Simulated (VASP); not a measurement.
# Rb (Fmmm) in VASP: a series of runs

Rb is run at these levels: PBE; tasks: single point.

Everything below comes from runs of VASP 6.6.1. Logs are shortened: lines on timing, memory, paths and dates and some standing lists are left out, and cuts for length are marked.

## Step 1: The cell of the first run

It takes space group Fmmm (No. 69, orthorhombic). The conventional cell has a = 5.612 Å, b = 7.917 Å, c = 7.956 Å, α = 90.00°, β = 90.00°, γ = 90.00°.

## Step 2: Single point, PBE (strain +0.0050 x Voigt [0, 0, 0, 1, 0, 0])

Contents of INCAR:

```
  PREC = Accurate
  ENCUT = 520
  EDIFF = 1E-6
  ISMEAR = 0
  SIGMA = 0.15
  LREAL = F
  LASPH = T
  NELM = 100
  ALGO = Fast
  ISIF = 2
  LWAVE = F
  LCHARG = T
  GGA = PE
  LELF = T
  LVHAR = T
  NBANDS = 10
```

Contents of KPOINTS:

```
regular mesh
0
Gamma
  12 12 12
```

Contents of POSCAR:

```
Rb
1.0
   -2.8060000000      2.8130150000      2.8130150000
    2.8060000000     -2.7989850000      2.7989850000
    2.8060000000      2.7989850000     -2.7989850000
Rb
1
Direct
    0.0000000000      0.0000000000      0.0000000000
```

Potentials or basis: VASP PAW PBE potentials, release 64 (Rb_sv).

Started as:

```bash
$ cat potpaw_PBE.64/Rb_sv/POTCAR > POTCAR
$ mpirun -np 1 vasp_std > vasp.out
```

OUTCAR:

```text
PREC = Accurate
   ENCUT = 520
   EDIFF = 1E-6
   ISMEAR = 0
   LREAL = F
   LASPH = T
   NELM = 100
   ISIF = 2
   GGA = PE

 ion  position               nearest neighbor table
   1  0.000  0.000  0.000-

  LATTYP: Found a face centered orthorhombic cell.
 ALAT       =     5.6120000000
 B/A-ratio  =     1.4106780285
 C/A-ratio  =     1.4177490963

  Lattice vectors:

 A1 = (   0.0000000000,   5.6120000000,   0.0140300000)
 A2 = (   2.8060000000,   2.8130150000,   2.8130150000)
 A3 = (   2.8060000000,   2.7989850000,  -2.7989850000)

Analysis of symmetry for initial positions (statically):
=====================================================================
 Subroutine PRICEL returns:
 Original cell was already a primitive cell.

 Routine SETGRP: Setting up the symmetry group for a
 face centered orthorhombic supercell.

 Subroutine GETGRP returns: Found  8 space group operations
 (whereof  8 operations were pure point group operations)
 out of a pool of  8 trial point group operations.

The static configuration has the point symmetry D_2h.

Analysis of symmetry for dynamics (positions and initial velocities):
=====================================================================
 Subroutine PRICEL returns:
 Original cell was already a primitive cell.

 Routine SETGRP: Setting up the symmetry group for a
 face centered orthorhombic supercell.

 Subroutine GETGRP returns: Found  8 space group operations
 (whereof  8 operations were pure point group operations)
 out of a pool of  8 trial point group operations.

The dynamic configuration has the point symmetry D_2h.

 Subroutine INISYM returns: Found  8 space group operations
 (whereof  8 operations are pure point group operations),
 and found     1 'primitive' translations

----------------------------------------------------------------------------------------

                                     Primitive cell

  volume of cell :      88.3731

  direct lattice vectors                    reciprocal lattice vectors
    -2.806000000  2.813015000  2.813015000     0.000000000  0.177745231  0.177745231
     2.806000000 -2.798985000  2.798985000     0.178189594 -0.000445477  0.178190707
     2.806000000  2.798985000 -2.798985000     0.178189594  0.178190707 -0.000445477

  length of vectors
     4.868238160  4.852037722  4.852037722     0.251369716  0.251999321  0.251999321

  position of ions in fractional coordinates (direct lattice)
     0.000000000  0.000000000  0.000000000

  ion indices of the primitive-cell ions
   primitive index   ion index
                 1           1

----------------------------------------------------------------------------------------

 KPOINTS: regular mesh

Automatic generation of k-mesh.
 Grid dimensions read from file:
 generate k-points for:   12   12   12

 Generating k-lattice:

  Cartesian coordinates                     Fractional coordinates (reciprocal lattice)
     0.000000000  0.014812103  0.014812103     0.083333333  0.000000000  0.000000000
     0.014849133 -0.000037123  0.014849226    -0.000000000  0.083333333  0.000000000
     0.014849133  0.014849226 -0.000037123    -0.000000000  0.000000000  0.083333333

  Length of vectors
     0.020947476  0.020999943  0.020999943

  Shift w.r.t. Gamma in fractional coordinates (k-lattice)
     0.000000000  0.000000000  0.000000000

 Subroutine IBZKPT returns following result:
 ===========================================

 Found    280 irreducible k-points:

 Following reciprocal coordinates:
            Coordinates               Weight
  0.000000  0.000000  0.000000      1.000000
  0.083333  0.000000  0.000000      2.000000
  0.166667  0.000000  0.000000      2.000000
  0.250000  0.000000  0.000000      2.000000
  0.333333  0.000000  0.000000      2.000000
  0.416667  0.000000  0.000000      2.000000
[... 16 lines left out ...]
  0.166667  0.250000 -0.000000      8.000000
  0.250000  0.250000  0.000000      8.000000
 [... further k-points ...]
   k-points           NKPTS =    280   k-points in BZ     NKDIM =    280   number of bands    NBANDS=     10
   number of dos      NEDOS =    301   number of ions     NIONS =      1
   total plane-waves  NPLWV =  46656
   dimension x,y,z NGX =    36 NGY =   36 NGZ =   36
   dimension x,y,z NGXF=    72 NGYF=   72 NGZF=   72
   ions per type =               1
   NGX,Y,Z   is equivalent  to a cutoff of  12.29, 12.33, 12.33 a.u.
   NGXF,Y,Z  is equivalent  to a cutoff of  24.59, 24.67, 24.67 a.u.
 SYSTEM =  unknown system
   PREC   = accura    normal or accurate (medium, high low for compatibility)
   ISTART =      0    job   : 0-new  1-cont  2-samecut
   ICHARG =      2    charge: 1-file 2-atom 10-const
   ISPIN  =      1    spin polarized calculation?
   LNONCOLLINEAR =      F non collinear calculations
   LSORBIT =      F    spin-orbit coupling
   LASPH  =      T    aspherical Exc in radial PAW
   ENCUT  =  520.0 eV  38.22 Ry    6.18 a.u.   9.05  9.02  9.02*2*pi/ulx,y,z
   NELM   =    100;   NELMIN=  2; NELMDL= -5     # of ELM steps
   EDIFF  = 0.1E-05   stopping-criterion for ELM
   LREAL  =      F    real-space projection
   EDIFFG = 0.1E-04   stopping-criterion for IOM
   NSW    =      0    number of steps for IOM
   IBRION =     -1    ionic relax: 0-MD 1-quasi-New 2-CG
   NFREE  =      0    steps in history (QN), initial steepest desc. (CG)
   ISIF   =      2    stress and relaxation
   ISYM   =      2    0-nonsym 1-usesym 2-fastsym
   POTIM  = 0.5000    time-step for ionic-motion
   TEBEG  =    0.0;   TEEND  =   0.0 temperature during run
   PSTRESS=    0.0 pullay stress
   NELECT =       9.0000    total number of electrons
   NUPDOWN=      -1.0000    fix difference up-down
   EMIN   =  10.00;   EMAX   =-10.00  energy-range for DOS
   EFERMI =   0.00;   METHOD = LEGACY
   ISMEAR =     0;   SIGMA  =   0.15  broadening in eV -4-tet -1-fermi 0-gaus
   EFERMI_NEDOS =   21; number of points for ismear=-14 and -15
   IALGO  =     68    algorithm
   IMIX   =      4    mixing-type and parameters
     AMIX     =   0.40;   BMIX     =  1.00
     AMIX_MAG =   1.60;   BMIX_MAG =  1.00
  volume/ion in A,a.u.               =      88.37       596.37
  Fermi-wavevector in a.u.,A,eV,Ry     =   0.764508  1.444711  7.952238  0.584473
  Thomas-Fermi vector in A             =   1.864425
   LORBIT       =      0    0 simple, 1 ext, 2 COOP (PROOUT), +10 PAW based schemes
   GGA     = PE    functional components
   LHFCALC =     F    Hartree Fock is set to
   AEXX    =    0.0000 exact exchange contribution
   IVDW    =     0    specifies the selected vdW correction
   LEPSILON=     F    determine dielectric tensor
   LRPA    =     F    only Hartree local field effects (RPA)
 non-spin polarized calculation
 RMM-DIIS sequential band-by-band and
 Gauss-broadening in eV      SIGMA  =   0.15
  energy-cutoff  :      520.00
  volume of cell :       88.37
 maximum number of plane-waves:      2412
   NGX = 19   NGY = 19   NGZ = 19

 number of electron       9.0000000 magnetization

 Free energy of the ion-electron system (eV)
  ---------------------------------------------------
  ext. energy  EPLUGINS =         0.00000000
  ---------------------------------------------------
  free energy    TOTEN  =        -0.93990276 eV

  energy without entropy =       -0.92866884  energy(sigma->0) =       -0.93428580

 E-fermi :   0.0741     XC(G=0):  -5.5374

 val. band max:        0.0667401540   @ k =   0.0000   0.5000   0.2500
 cond. band min:       0.0975834548   @ k =   0.3333   0.1667   0.0000
 fundamental gap:      0.0308433009
 Fermi energy:         0.0741448864

 k-point     1 :       0.0000    0.0000    0.0000
  band No.  band energies     occupation
      1     -28.8092      2.00000
      2     -12.8487      2.00000
      3     -12.8484      2.00000
      4     -12.8482      2.00000
      5      -1.9326      2.00000
      6       3.7735      0.00000
      7       3.7844      0.00000
      8       3.7963      0.00000
      9       4.7381      0.00000
     10       4.7387      0.00000

 k-point     2 :       0.0833    0.0000    0.0000
  band No.  band energies     occupation
      1     -28.8089      2.00000
      2     -12.8559      2.00000
      3     -12.8508      2.00000
      4     -12.8482      2.00000
      5      -1.8486      2.00000
      6       3.6492      0.00000
      7       3.6565      0.00000
      8       3.8743      0.00000
      9       4.5667      0.00000
     10       4.7074      0.00000

 k-point     3 :       0.1667    0.0000    0.0000
  band No.  band energies     occupation
      1     -28.8080      2.00000
      2     -12.8754      2.00000
      3     -12.8571      2.00000
      4     -12.8482      2.00000
      5      -1.6024      2.00000
      6       3.1742      0.00000
      7       3.3905      0.00000
      8       4.1057      0.00000
      9       4.4917      0.00000
     10       4.6599      0.00000

 k-point     4 :       0.2500    0.0000    0.0000
  band No.  band energies     occupation
      1     -28.8069      2.00000
      2     -12.9017      2.00000
      3     -12.8657      2.00000
      4     -12.8483      2.00000
      5      -1.2103      2.00000
      6       2.5449      0.00000
      7       3.1043      0.00000
      8       4.4831      0.00000
      9       4.5784      0.00000
     10       4.6678      0.00000
[... 222 lines left out ...]
 k-point    22 :       0.0833    0.2500   -0.0000
  band No.  band energies     occupation
      1     -28.8061      2.00000
      2     -12.9164      2.00000
      3     -12.8712      2.00000
      4     -12.8511      2.00000
      5      -0.9073      2.00000
      6       2.2423      0.00000
      7       2.8753      0.00000
      8       4.4072      0.00000
      9       4.6987      0.00000
     10       4.9784      0.00000

 k-point    23 :       0.1667    0.2500   -0.0000
  band No.  band energies     occupation
      1     -28.8052      2.00000
      2     -12.9283      2.00000
      3     -12.8798      2.00000
      4     -12.8559      2.00000
      5      -0.4780      2.00000
      6       1.9538      0.00000
      7       2.5083      0.00000
      8       4.3898      0.00000
      9       4.6988      0.00000
     10       5.2728      0.00000

 k-point    24 :       0.2500    0.2500    0.0000
  band No.  band energies     occupation
      1     -28.8044      2.00000
      2     -12.9340      2.00000
      3     -12.8928      2.00000
      4     -12.8591      2.00000
      5       0.0548      1.14471
      6       1.6723      0.00000
      7       2.1022      0.00000
      8       4.3573      0.00000
      9       4.5814      0.00000
     10       5.4010      0.00000

 [... further k-points ...]

------------------------ aborting loop because EDIFF is reached ----------------------------------------

  FORCE on cell =-STRESS in cart. coord.  units (eV):
  Direction    XX          YY          ZZ          XY          YZ          ZX
  --------------------------------------------------------------------------------------
  -------------------------------------------------------------------------------------
  Total        0.0503677      0.0503338      0.0503338      0.0000000     -0.0054566      0.0000000
  in kB        0.9131504      0.9125365      0.9125365      0.0000000     -0.0989256      0.0000000
  external PRESSURE =       0.9127411 kB  Pullay stress =       0.0000000 kB

 VOLUME and BASIS-vectors are now :
 -----------------------------------------------------------------------------
  energy-cutoff  :      520.00
  volume of cell :       88.37
      direct lattice vectors                 reciprocal lattice vectors
    -2.806000000  2.813015000  2.813015000     0.000000000  0.177745231  0.177745231
     2.806000000 -2.798985000  2.798985000     0.178189594 -0.000445477  0.178190707
     2.806000000  2.798985000 -2.798985000     0.178189594  0.178190707 -0.000445477

 POSITION                                       TOTAL-FORCE (eV/Angst)
 -----------------------------------------------------------------------------------
      0.00000      0.00000      0.00000        -0.000000      0.000000      0.000000
 -----------------------------------------------------------------------------------
    total drift:                               -0.000000     -0.000000      0.000000

  FREE ENERGIE OF THE ION-ELECTRON SYSTEM (eV)
  ---------------------------------------------------
  free  energy   TOTEN  =        -0.9399027619 eV

  energy  without entropy=       -0.9286688431  energy(sigma->0) =       -0.93428580
```

Run time: 1.9 min. Hardware: 1 thread of AMD EPYC 9R45 (Zen 5), shared host; peak memory 0.34 GiB.

Results:

```
Free energy            : -0.9399 eV
Pressure               : 0.1 GPa
Band gap on the k mesh : zero (an odd number of electrons rules out a gap without spin polarisation)
```

Levels at points of the mesh, in eV from the Fermi level:
| k point | band 2 | band 3 | band 4 | band 5 | band 6 | band 7 | band 8 | band 9 |
| --- | --- | --- | --- | --- | --- | --- | --- | --- |
| (0.00, 0.00, 0.00) | -12.92 | -12.92 | -12.92 | -2.01 | 3.70 | 3.71 | 3.72 | 4.66 |
| (0.50, 0.00, 0.00) | -13.03 | -12.96 | -12.92 | 0.23 | 0.79 | 2.60 | 4.33 | 5.26 |
| (0.00, 0.50, 0.00) | -13.03 | -12.96 | -12.92 | 0.24 | 0.81 | 2.60 | 4.32 | 5.24 |
| (0.00, 0.50, 0.50) | -13.03 | -12.96 | -12.92 | 0.25 | 0.82 | 2.59 | 4.31 | 5.23 |
| (0.50, 0.50, 0.50) | -13.00 | -13.00 | -13.00 | 1.24 | 1.24 | 3.33 | 3.33 | 3.33 |

Caveat: the cell differs from its parent crystal (strain +0.0050 x Voigt [0, 0, 0, 1, 0, 0]).

## Step 3: Single point, PBE (strain +0.0175 x Voigt [0, 0, 0, 1, 0, 0])

Contents of INCAR:

```
SYSTEM = Rb
PREC = Accurate ; ENCUT = 520
EDIFF = 1E-7 ; ISMEAR = 0
SIGMA = 0.15 ; LREAL = .FALSE.
LASPH = .TRUE. ; NELM = 100
ALGO = Fast ; ISIF = 2
LWAVE = .FALSE. ; LCHARG = .FALSE.
GGA = PE ; NBANDS = 10
```

Contents of KPOINTS:

```
Automatic mesh
0
G
  12 12 12
  0 0 0
```

Contents of POSCAR:

```
Rb
1.0
   -2.8060000000      2.8305525000      2.8305525000
    2.8060000000     -2.7814475000      2.7814475000
    2.8060000000      2.7814475000     -2.7814475000
Rb
1
Direct
    0.0000000000      0.0000000000      0.0000000000
```

Potentials or basis: VASP PAW PBE potentials, release 64 (Rb_sv).

Started as:

```bash
$ cat potpaw_PBE.64/Rb_sv/POTCAR > POTCAR
$ mpirun -np 1 vasp_std > vasp.out
```

Run time: 2.2 min. Hardware: 1 thread of AMD EPYC 9R45 (Zen 5), shared host; peak memory 0.34 GiB.

The run converged. Its results:

```
Free energy            : -0.9397 eV
Pressure               : 0.1 GPa
Band gap on the k mesh : zero (an odd number of electrons rules out a gap without spin polarisation)
```

Levels at points of the mesh, in eV from the Fermi level:
| k point | band 3 | band 4 | band 5 | band 6 | band 7 | band 8 |
| --- | --- | --- | --- | --- | --- | --- |
| (0.00, 0.00, 0.00) | -12.92 | -12.92 | -2.01 | 3.67 | 3.70 | 3.75 |
| (0.50, 0.00, 0.00) | -12.96 | -12.92 | 0.20 | 0.76 | 2.60 | 4.37 |
| (0.00, 0.50, 0.00) | -12.96 | -12.92 | 0.24 | 0.81 | 2.59 | 4.32 |
| (0.00, 0.50, 0.50) | -12.96 | -12.92 | 0.27 | 0.85 | 2.59 | 4.27 |
| (0.50, 0.50, 0.50) | -13.00 | -12.99 | 1.24 | 1.24 | 3.33 | 3.33 |

Caveat: the cell differs from its parent crystal (strain +0.0175 x Voigt [0, 0, 0, 1, 0, 0]).

The gap in the log of VASP goes by the Fermi energy; the results here count the filled bands.